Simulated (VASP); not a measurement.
# TiS2 in VASP: a series of runs

Runs on TiS2. Level: PBE. Tasks: single point.

Everything below comes from runs of VASP 6.6.1. Logs are shortened: lines on timing, memory, paths and dates and some standing lists are left out, and cuts for length are marked.

## Step 1: The cell of the first run

The cell holds a slab with vacuum, 3 atoms: a = 3.412 Å, b = 3.412 Å, c = 17.848 Å, α = 90.00°, β = 90.00°, γ = 120.00°.

## Step 2: Single point, PBE

INCAR reads:

```
ALGO = Normal
EDIFF = 1E-6
ENCUT = 400
GGA = PE
GGA_COMPAT = F
ISIF = 2
ISMEAR = 0
LASPH = T
LCHARG = F
LREAL = F
LWAVE = F
NBANDS = 19
NELM = 120
NELMDL = -8
PREC = Accurate
SIGMA = 0.02
```

KPOINTS reads:

```
k-points
0
Gamma
  11 11 1
```

POSCAR reads:

```
TiS2
1.0
    3.4120000000      0.0000000000      0.0000000000
   -1.7060000000      2.9548786777      0.0000000000
    0.0000000000      0.0000000000     17.8475000000
Ti S
1 2
Direct
    0.0000000000      0.0000000000      0.5000000000
    0.6666666700      0.3333333300      0.4202269200
    0.3333333300      0.6666666700      0.5797730800
```

Potentials or basis: VASP PAW PBE potentials, release 64 (Ti_sv, S).

Launch:

```bash
cat potpaw_PBE.64/Ti_sv/POTCAR potpaw_PBE.64/S/POTCAR > POTCAR
mpirun -np 1 vasp_std > vasp.out
```

OUTCAR:

```text
EDIFF = 1E-6
   ENCUT = 400
   GGA = PE
   ISIF = 2
   ISMEAR = 0
   LASPH = T
   LREAL = F
   NELM = 120
   NELMDL = -8
   PREC = Accurate

 ion  position               nearest neighbor table
   1  0.000  0.000  0.500-   2 2.43   3 2.43   3 2.43   2 2.43   2 2.43   3 2.43
   2  0.667  0.333  0.420-   1 2.43   1 2.43   1 2.43
   3  0.333  0.667  0.580-   1 2.43   1 2.43   1 2.43

  LATTYP: Found a hexagonal cell.
 ALAT       =     3.4120000000
 C/A-ratio  =     5.2308030481

  Lattice vectors:

 A1 = (   3.4120000000,   0.0000000000,   0.0000000000)
 A2 = (  -1.7060000000,   2.9548786777,   0.0000000000)
 A3 = (   0.0000000000,   0.0000000000,  17.8475000000)

Analysis of symmetry for initial positions (statically):
=====================================================================
 Subroutine PRICEL returns:
 Original cell was already a primitive cell.

 Routine SETGRP: Setting up the symmetry group for a
 hexagonal supercell.

 Subroutine GETGRP returns: Found 12 space group operations
 (whereof 12 operations were pure point group operations)
 out of a pool of 24 trial point group operations.

The static configuration has the point symmetry D_3d.

Analysis of symmetry for dynamics (positions and initial velocities):
=====================================================================
 Subroutine PRICEL returns:
 Original cell was already a primitive cell.

 Routine SETGRP: Setting up the symmetry group for a
 hexagonal supercell.

 Subroutine GETGRP returns: Found 12 space group operations
 (whereof 12 operations were pure point group operations)
 out of a pool of 24 trial point group operations.

The dynamic configuration has the point symmetry D_3d.

 Subroutine INISYM returns: Found 12 space group operations
 (whereof 12 operations are pure point group operations),
 and found     1 'primitive' translations

----------------------------------------------------------------------------------------

                                     Primitive cell

  volume of cell :     179.9393

  direct lattice vectors                    reciprocal lattice vectors
     3.412000000  0.000000000  0.000000000     0.293083236  0.169211685  0.000000000
    -1.706000000  2.954878678  0.000000000     0.000000000  0.338423370  0.000000000
     0.000000000  0.000000000 17.847500000     0.000000000  0.000000000  0.056030256

  length of vectors
     3.412000000  3.412000000 17.847500000     0.338423370  0.338423370  0.056030256

  position of ions in fractional coordinates (direct lattice)
     0.000000000  0.000000000  0.500000000
     0.666666670  0.333333330  0.420226920
     0.333333330  0.666666670  0.579773080

  ion indices of the primitive-cell ions
   primitive index   ion index
                 1           1
                 2           2
                 3           3

----------------------------------------------------------------------------------------

 KPOINTS: k-points

Automatic generation of k-mesh.
 Grid dimensions read from file:
 generate k-points for:   11   11    1

 Generating k-lattice:

  Cartesian coordinates                     Fractional coordinates (reciprocal lattice)
     0.026643931  0.015382880  0.000000000     0.090909091  0.000000000  0.000000000
     0.000000000  0.030765761  0.000000000     0.000000000  0.090909091  0.000000000
     0.000000000  0.000000000  0.056030256     0.000000000  0.000000000  1.000000000

  Length of vectors
     0.030765761  0.030765761  0.056030256

  Shift w.r.t. Gamma in fractional coordinates (k-lattice)
     0.000000000  0.000000000  0.000000000

 Subroutine IBZKPT returns following result:
 ===========================================

 Found     16 irreducible k-points:

 Following reciprocal coordinates:
            Coordinates               Weight
  0.000000  0.000000  0.000000      1.000000
  0.090909  0.000000  0.000000      6.000000
  0.181818  0.000000  0.000000      6.000000
  0.272727  0.000000  0.000000      6.000000
  0.363636  0.000000  0.000000      6.000000
  0.454545  0.000000  0.000000      6.000000
[... 8 lines left out ...]
  0.272727  0.272727  0.000000      6.000000
  0.363636  0.272727  0.000000      6.000000
   k-points           NKPTS =     16   k-points in BZ     NKDIM =     16   number of bands    NBANDS=     19
   number of dos      NEDOS =    301   number of ions     NIONS =      3
   total plane-waves  NPLWV =  69120
   dimension x,y,z NGX =    24 NGY =   24 NGZ =  120
   dimension x,y,z NGXF=    48 NGYF=   48 NGZF=  240
   ions per type =               1   2
   NGX,Y,Z   is equivalent  to a cutoff of  11.69, 11.69, 11.18 a.u.
   NGXF,Y,Z  is equivalent  to a cutoff of  23.39, 23.39, 22.36 a.u.
 SYSTEM =  unknown system
   PREC   = accura    normal or accurate (medium, high low for compatibility)
   ISTART =      0    job   : 0-new  1-cont  2-samecut
   ICHARG =      2    charge: 1-file 2-atom 10-const
   ISPIN  =      1    spin polarized calculation?
   LNONCOLLINEAR =      F non collinear calculations
   LSORBIT =      F    spin-orbit coupling
   LASPH  =      T    aspherical Exc in radial PAW
   ENCUT  =  400.0 eV  29.40 Ry    5.42 a.u.   5.56  5.56 29.10*2*pi/ulx,y,z
   NELM   =    120;   NELMIN=  2; NELMDL= -8     # of ELM steps
   EDIFF  = 0.1E-05   stopping-criterion for ELM
   LREAL  =      F    real-space projection
   EDIFFG = 0.1E-04   stopping-criterion for IOM
   NSW    =      0    number of steps for IOM
   IBRION =     -1    ionic relax: 0-MD 1-quasi-New 2-CG
   NFREE  =      0    steps in history (QN), initial steepest desc. (CG)
   ISIF   =      2    stress and relaxation
   ISYM   =      2    0-nonsym 1-usesym 2-fastsym
   POTIM  = 0.5000    time-step for ionic-motion
   TEBEG  =    0.0;   TEEND  =   0.0 temperature during run
   PSTRESS=    0.0 pullay stress
   NELECT =      24.0000    total number of electrons
   NUPDOWN=      -1.0000    fix difference up-down
   EMIN   =  10.00;   EMAX   =-10.00  energy-range for DOS
   EFERMI =   0.00;   METHOD = LEGACY
   ISMEAR =     0;   SIGMA  =   0.02  broadening in eV -4-tet -1-fermi 0-gaus
   EFERMI_NEDOS =   21; number of points for ismear=-14 and -15
   IALGO  =     38    algorithm
   IMIX   =      4    mixing-type and parameters
     AMIX     =   0.40;   BMIX     =  1.00
     AMIX_MAG =   1.60;   BMIX_MAG =  1.00
  volume/ion in A,a.u.               =      59.98       404.76
  Fermi-wavevector in a.u.,A,eV,Ry     =   0.836443  1.580649  9.519147  0.699638
  Thomas-Fermi vector in A             =   1.950169
   LORBIT       =      0    0 simple, 1 ext, 2 COOP (PROOUT), +10 PAW based schemes
   GGA     = PE    functional components
   LHFCALC =     F    Hartree Fock is set to
   AEXX    =    0.0000 exact exchange contribution
   IVDW    =     0    specifies the selected vdW correction
   LEPSILON=     F    determine dielectric tensor
   LRPA    =     F    only Hartree local field effects (RPA)
 non-spin polarized calculation
 Gauss-broadening in eV      SIGMA  =   0.02
  energy-cutoff  :      400.00
  volume of cell :      179.94
 maximum number of plane-waves:      3323
 NGX is ok and might be reduce to    24

 number of electron      23.9999996 magnetization

 Free energy of the ion-electron system (eV)
  ---------------------------------------------------
  ext. energy  EPLUGINS =         0.00000000
  ---------------------------------------------------
  free energy    TOTEN  =       -19.94951648 eV

  energy without entropy =      -19.94932482  energy(sigma->0) =      -19.94942065

 E-fermi :  -2.1586     XC(G=0):  -3.7896

 val. band max:       -2.1764143678   @ k =   0.0000   0.0000   0.0000
 cond. band min:      -2.1328945294   @ k =   0.4545   0.0000   0.0000
 fundamental gap:      0.0435198384
 Fermi energy:        -2.1585924883

 k-point     1 :       0.0000    0.0000    0.0000
  band No.  band energies     occupation
      1     -59.9286      2.00000
      2     -36.1611      2.00000
      3     -36.1077      2.00000
      4     -36.1077      2.00000
      5     -15.7065      2.00000
      6     -14.5088      2.00000
[... 11 lines left out ...]
     18       2.9830      0.00000
     19       3.3244      0.00000

 k-point     2 :       0.0909    0.0000    0.0000
  band No.  band energies     occupation
      1     -59.9276      2.00000
      2     -36.1591      2.00000
      3     -36.1178      2.00000
      4     -36.1100      2.00000
      5     -15.6118      2.00000
      6     -14.4778      2.00000
[... 11 lines left out ...]
     18       3.1596      0.00000
     19       3.4686      0.00000

 k-point     3 :       0.1818    0.0000    0.0000
  band No.  band energies     occupation
      1     -59.9250      2.00000
      2     -36.1539      2.00000
      3     -36.1447      2.00000
      4     -36.1161      2.00000
      5     -15.3439      2.00000
      6     -14.3928      2.00000
[... 11 lines left out ...]
     18       3.6076      0.00000
     19       3.8715      0.00000

 k-point     4 :       0.2727    0.0000    0.0000
  band No.  band energies     occupation
      1     -59.9217      2.00000
      2     -36.1801      2.00000
      3     -36.1467      2.00000
      4     -36.1242      2.00000
      5     -14.9557      2.00000
      6     -14.2768      2.00000
[... 231 lines left out ...]
     18       4.9880      0.00000
     19       5.3177      0.00000

 k-point    15 :       0.2727    0.2727    0.0000
  band No.  band energies     occupation
      1     -59.9157      2.00000
      2     -36.2097      2.00000
      3     -36.1701      2.00000
      4     -36.1346      2.00000
      5     -14.1374      2.00000
      6     -14.0587      2.00000
[... 11 lines left out ...]
     18       5.4310      0.00000
     19       5.4808      0.00000

 k-point    16 :       0.3636    0.2727    0.0000
  band No.  band energies     occupation
      1     -59.9152      2.00000
      2     -36.2063      2.00000
      3     -36.1815      2.00000
      4     -36.1333      2.00000
      5     -14.0491      2.00000
      6     -14.0220      2.00000
[... 11 lines left out ...]
     18       5.4183      0.00000
     19       5.8321      0.00000

------------------------ aborting loop because EDIFF is reached ----------------------------------------

  FORCE on cell =-STRESS in cart. coord.  units (eV):
  Direction    XX          YY          ZZ          XY          YZ          ZX
  --------------------------------------------------------------------------------------
  -------------------------------------------------------------------------------------
  Total       -0.0460629     -0.0460629     -0.2045810     -0.0000000      0.0000000      0.0000000
  in kB       -0.4101436     -0.4101436     -1.8215867     -0.0000000      0.0000000      0.0000000
  external PRESSURE =      -0.8806247 kB  Pullay stress =       0.0000000 kB

 VOLUME and BASIS-vectors are now :
 -----------------------------------------------------------------------------
  energy-cutoff  :      400.00
  volume of cell :      179.94
      direct lattice vectors                 reciprocal lattice vectors
     3.412000000  0.000000000  0.000000000     0.293083236  0.169211685  0.000000000
    -1.706000000  2.954878678  0.000000000     0.000000000  0.338423370  0.000000000
     0.000000000  0.000000000 17.847500000     0.000000000  0.000000000  0.056030256

 POSITION                                       TOTAL-FORCE (eV/Angst)
 -----------------------------------------------------------------------------------
      0.00000      0.00000      8.92375        -0.000000      0.000000     -0.000000
      1.70600      0.98496      7.50000        -0.000000      0.000000      0.037571
     -0.00000      1.96992     10.34750         0.000000     -0.000000     -0.037571
 -----------------------------------------------------------------------------------
    total drift:                                0.000000      0.000000     -0.000000

  FREE ENERGIE OF THE ION-ELECTRON SYSTEM (eV)
  ---------------------------------------------------
  free  energy   TOTEN  =       -19.9495164799 eV

  energy  without entropy=      -19.9493248227  energy(sigma->0) =      -19.94942065
```

Wall time 2.1 min (1 thread of Intel Xeon (Emerald Rapids), shared host); peak memory 0.25 GiB.

What came out:

* Free energy: -19.9495 eV
* Largest force: 0.038 eV/Å
* Band gap on the k mesh: 0.04 eV (least direct gap 0.41 eV)

Forces in eV/Å, atoms in the order of the input:
```
Ti   0.000  0.000  0.000
S    0.000  0.000  0.038
S    0.000  0.000 -0.038
```

Levels at points of the mesh, in eV from the valence-band top:
| k point | band 8 | band 9 | band 10 | band 11 | band 12 | band 13 | band 14 | band 15 | band 16 | band 17 |
| --- | --- | --- | --- | --- | --- | --- | --- | --- | --- | --- |
| (0.00, 0.00, 0.00) | -2.77 | -2.77 | -1.43 | 0.00 | 0.00 | 0.41 | 0.41 | 1.04 | 3.56 | 3.56 |

Caveat: there is no dipole correction, which matters where the two faces differ.

## Step 3: Single point, PBE

INCAR reads:

```
SYSTEM = TiS2
ALGO = Normal
EDIFF = 1E-6
ENCUT = 400
GGA = PE
GGA_COMPAT = .False.
ISIF = 2
ISMEAR = 0
LASPH = .True.
LCHARG = .True.
LELF = .True.
LREAL = .False.
LVHAR = .True.
LWAVE = .False.
NBANDS = 19
NELM = 120
NELMDL = -8
PREC = Accurate
SIGMA = 0.02
```

KPOINTS reads:

```
k-points
0
Gamma
  11 11 1
  0 0 0
```

POSCAR, as its differences from that of step 2:

```diff
@@ -8,3 +8,3 @@
 Direct
-    0.0000000000      0.0000000000      0.5000000000
+    0.0000000000      0.0000000000      0.4994396974
     0.6666666700      0.3333333300      0.4202269200
```

Potentials or basis: VASP PAW PBE potentials, release 64 (Ti_sv, S).

Launch:

```bash
cat potpaw_PBE.64/Ti_sv/POTCAR potpaw_PBE.64/S/POTCAR > POTCAR
mpirun -np 1 vasp_std > vasp.out
```

It took 96 s on 1 thread of Intel Xeon 8481C, shared host; peak memory 0.25 GiB.

It converged, with:

```yaml
Free_energy: -19.9488 eV
Largest_force: 0.140 eV/Å
Band_gap_on_the_k_mesh: 0.04 eV (least direct gap 0.41 eV)
```

Forces in eV/Å, atoms in the order of the input:
```
Ti   0.000  0.000  0.140
S    0.000  0.000 -0.033
S    0.000  0.000 -0.107
```

Levels at points of the mesh, in eV from the valence-band top:
```tsv
k point	band 9	band 10	band 11	band 12	band 13	band 14	band 15	band 16
(0.00, 0.00, 0.00)	-2.77	-1.44	0.00	0.00	0.41	0.41	1.04	3.56
```

Caveat: there is no dipole correction, which matters where the two faces differ.
